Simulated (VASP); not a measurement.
# GdO2 (P4/mmm) in VASP: single point with PBE

Aim: the single point of GdO2 with PBE.

All numbers are computed with VASP 6.6.1; they aren't measurements. Logs are shortened: lines on timing, memory, paths and dates and some standing lists are left out, and cuts for length are marked.

## (1) The cell of the first run

Symmetry: P4/mmm, No. 123, tetragonal system. The conventional cell has a = 3.291 Å, b = 3.291 Å, c = 4.974 Å, α = 90.00°, β = 90.00°, γ = 90.00°. Gd (site symmetry 4/mmm) has 6 O at 2.33 to 2.49 Å within 3.1 Å. Within 3.5 Å of O (site symmetry 4/mmm) lie 2 Gd at 2.49 Å and 12 O at 3.29 to 3.41 Å. O (site symmetry 4/mmm) has 4 Gd at 2.33 Å within 3.1 Å.

The cell was built from a structure type or drawn by symmetry, and may not be a known phase.

## (2) Single point, PBE, collinear spin, ferromagnetic start

The input, INCAR:

```
PREC = Accurate ; ENCUT = 520
EDIFF = 1E-6 ; ISMEAR = 0
SIGMA = 0.1 ; LREAL = F
LASPH = T ; NELM = 150
ALGO = Normal ; ISIF = 2
LWAVE = F ; LCHARG = T
ISPIN = 2 ; MAGMOM = 7 0 0
LORBIT = 11 ; LMAXMIX = 6
GGA = PE ; LELF = T
LVHAR = T ; NBANDS = 26
```

The input, KPOINTS:

```
Automatic mesh
0
Gamma
  6 6 4
```

The input, POSCAR:

```
GdO2
1.0
    3.2909184100      0.0000000000      0.0000000000
    0.0000000000      3.2909184100      0.0000000000
    0.0000000000      0.0000000000      4.9736481200
Gd O
1 2
Direct
    0.0000000000      0.0000000000      0.5000000000
    0.0000000000      0.0000000000      0.0000000000
    0.5000000000      0.5000000000      0.5000000000
```

Potentials or basis: VASP PAW PBE potentials, release 64 (Gd, O).

Run with:

```console
$ cat potpaw_PBE.64/Gd/POTCAR potpaw_PBE.64/O/POTCAR > POTCAR
$ mpirun -np 1 vasp_std > vasp.out
```

OUTCAR:

```text
PREC = Accurate
   ENCUT = 520
   EDIFF = 1E-6
   ISMEAR = 0
   LREAL = F
   LASPH = T
   NELM = 150
   ISIF = 2
   ISPIN = 2
   LORBIT = 11
   GGA = PE

 ion  position               nearest neighbor table
   1  0.000  0.000  0.500-   3 2.33   3 2.33   3 2.33   3 2.33   2 2.49   2 2.49
   2  0.000  0.000  0.000-   1 2.49   1 2.49
   3  0.500  0.500  0.500-   1 2.33   1 2.33   1 2.33   1 2.33

  LATTYP: Found a simple tetragonal cell.
 ALAT       =     3.2909184100
 C/A-ratio  =     1.5113252595

  Lattice vectors:

 A1 = (   3.2909184100,   0.0000000000,   0.0000000000)
 A2 = (   0.0000000000,   3.2909184100,   0.0000000000)
 A3 = (   0.0000000000,   0.0000000000,   4.9736481200)

Analysis of symmetry for initial positions (statically):
=====================================================================
 Subroutine PRICEL returns:
 Original cell was already a primitive cell.

 Routine SETGRP: Setting up the symmetry group for a
 simple tetragonal supercell.

 Subroutine GETGRP returns: Found 16 space group operations
 (whereof 16 operations were pure point group operations)
 out of a pool of 16 trial point group operations.

The static configuration has the point symmetry D_4h.

Analysis of symmetry for dynamics (positions and initial velocities):
=====================================================================
 Subroutine PRICEL returns:
 Original cell was already a primitive cell.

 Routine SETGRP: Setting up the symmetry group for a
 simple tetragonal supercell.

 Subroutine GETGRP returns: Found 16 space group operations
 (whereof 16 operations were pure point group operations)
 out of a pool of 16 trial point group operations.

The dynamic configuration has the point symmetry D_4h.

Analysis of structural, dynamic, and magnetic symmetry:
=====================================================================
 Subroutine PRICEL returns:
 Original cell was already a primitive cell.

 Routine SETGRP: Setting up the symmetry group for a
 simple tetragonal supercell.

 Subroutine GETGRP returns: Found 16 space group operations
 (whereof 16 operations were pure point group operations)
 out of a pool of 16 trial point group operations.

The overall configuration has the point symmetry D_4h.

 Subroutine INISYM returns: Found 16 space group operations
 (whereof 16 operations are pure point group operations),
 and found     1 'primitive' translations

[... 122 lines left out ...]
   LHFCALC =     F    Hartree Fock is set to
   AEXX    =    0.0000 exact exchange contribution
   IVDW    =     0    specifies the selected vdW correction
   LEPSILON=     F    determine dielectric tensor
   LRPA    =     F    only Hartree local field effects (RPA)
 spin polarized calculation
 Gauss-broadening in eV      SIGMA  =   0.10
  energy-cutoff  :      520.00
  volume of cell :       53.87
 maximum number of plane-waves:      1460
   NGX = 13   NGY = 13   NGZ = 19

 number of electron      29.9999994 magnetization       5.9999995

 Free energy of the ion-electron system (eV)
  ---------------------------------------------------
  ext. energy  EPLUGINS =         0.00000000
  ---------------------------------------------------
  free energy    TOTEN  =       -28.22295443 eV

  energy without entropy =      -28.21976691  energy(sigma->0) =      -28.22136067

 E-fermi :   0.1364     XC(G=0):  -9.4030

 val. band max:        0.0815270296   @ k =   0.3333   0.0000   0.5000
 cond. band min:       0.1427953170   @ k =   0.1667   0.1667   0.5000
 fundamental gap:      0.0612682874
 Fermi energy:         0.1364220823

 spin component 1

 k-point     1 :       0.0000    0.0000    0.0000
  band No.  band energies     occupation
      1     -43.3430      1.00000
      2     -20.6450      1.00000
      3     -20.4258      1.00000
      4     -20.4258      1.00000
      5     -16.7000      1.00000
      6     -15.0433      1.00000
[... 685 lines left out ...]
     25       9.7085      0.00000
     26      10.9957      0.00000

 [... further k-points ...]

 spin component 2

 k-point     1 :       0.0000    0.0000    0.0000
  band No.  band energies     occupation
      1     -40.2477      1.00000
      2     -18.5190      1.00000
      3     -18.2195      1.00000
      4     -18.2195      1.00000
      5     -16.7235      1.00000
      6     -16.5350      1.00000
[... 685 lines left out ...]
     25      10.4279      0.00000
     26      12.0172      0.00000

 [... further k-points ...]

------------------------ aborting loop because EDIFF is reached ----------------------------------------

  FORCE on cell =-STRESS in cart. coord.  units (eV):
  Direction    XX          YY          ZZ          XY          YZ          ZX
  --------------------------------------------------------------------------------------
  -------------------------------------------------------------------------------------
  Total        0.7854367      0.7854367     -5.1085711      0.0000000      0.0000000     -0.0000000
  in kB       23.3621336     23.3621336   -151.9500117      0.0000000      0.0000000     -0.0000000
  external PRESSURE =     -35.0752482 kB  Pullay stress =       0.0000000 kB

 VOLUME and BASIS-vectors are now :
 -----------------------------------------------------------------------------
  energy-cutoff  :      520.00
  volume of cell :       53.87
      direct lattice vectors                 reciprocal lattice vectors
     3.290918410  0.000000000  0.000000000     0.303866543  0.000000000  0.000000000
     0.000000000  3.290918410  0.000000000     0.000000000  0.303866543  0.000000000
     0.000000000  0.000000000  4.973648120     0.000000000  0.000000000  0.201059660

 POSITION                                       TOTAL-FORCE (eV/Angst)
 -----------------------------------------------------------------------------------
      0.00000      0.00000      2.48682         0.000000      0.000000      0.000000
      0.00000      0.00000      0.00000         0.000000      0.000000      0.000000
      1.64546      1.64546      2.48682         0.000000      0.000000      0.000000
 -----------------------------------------------------------------------------------
    total drift:                                0.000000      0.000000     -0.000000

  FREE ENERGIE OF THE ION-ELECTRON SYSTEM (eV)
  ---------------------------------------------------
  free  energy   TOTEN  =       -28.2229544268 eV

  energy  without entropy=      -28.2197669085  energy(sigma->0) =      -28.22136067

 total charge

# of ion       s       p       d       f       tot
--------------------------------------------------
    1        2.028   5.665   0.435   7.027  15.154
    2        1.588   3.178   0.000   0.000   4.766
    3        1.562   3.457   0.000   0.000   5.019
--------------------------------------------------
tot          5.178  12.300   0.435   7.027  24.940

 magnetization (x)

# of ion       s       p       d       f       tot
--------------------------------------------------
    1       -0.006  -0.081   0.054   6.818   6.786
    2       -0.011  -0.785   0.000   0.000  -0.796
    3       -0.002  -0.029   0.000   0.000  -0.031
--------------------------------------------------
tot         -0.018  -0.894   0.054   6.818   5.960
```

stdout:

```text
POSCAR found type information on POSCAR GdO
 POSCAR found :  2 types and       3 ions
 scaLAPACK will be used
 LDA part: xc-table for (Slater+PW92), standard interpolation
 POSCAR, INCAR and KPOINTS ok, starting setup
 FFT: planning ... GRIDC
 FFT: planning ... GRID_SOFT
 FFT: planning ... GRID
 WAVECAR not read
 entering main loop
 the old and the new charge density differ
 old charge density:    30.00000 new   29.99962
    0.248E+02
 the old and the new charge density differ
 old charge density:    29.99962 new   30.00000
    0.374E+01
```

Run time: 18 min. Hardware: 1 thread of Intel Xeon 8259CL, shared host; peak memory 0.21 GiB.

What came out:

```yaml
Free_energy: -28.2230 eV
Pressure: -3.5 GPa
Band_gap_on_the_k_mesh: zero (filled and empty bands overlap)
Net_moment: 6.00 μB per cell
Site_moments: Gd +6.79; O -0.80, -0.03 μB
Valence_electrons_inside_the_program's_atomic_spheres: Gd 15.15; O 4.77, 5.02
```

Stress tensor (GPa, compression positive):
```
  2.34   0.00   0.00
  0.00   2.34   0.00
  0.00   0.00 -15.20
```

Caveat: the cell stands under tension; spin-orbit coupling is left out, which moves the levels of the heavy elements; a cell with one magnetic atom can't hold antiferromagnetic order, which such compounds often take; semilocal functionals describe open f shells poorly, which spoils levels, moments and volumes. The state reached can hang on the start; a lower one may exist.
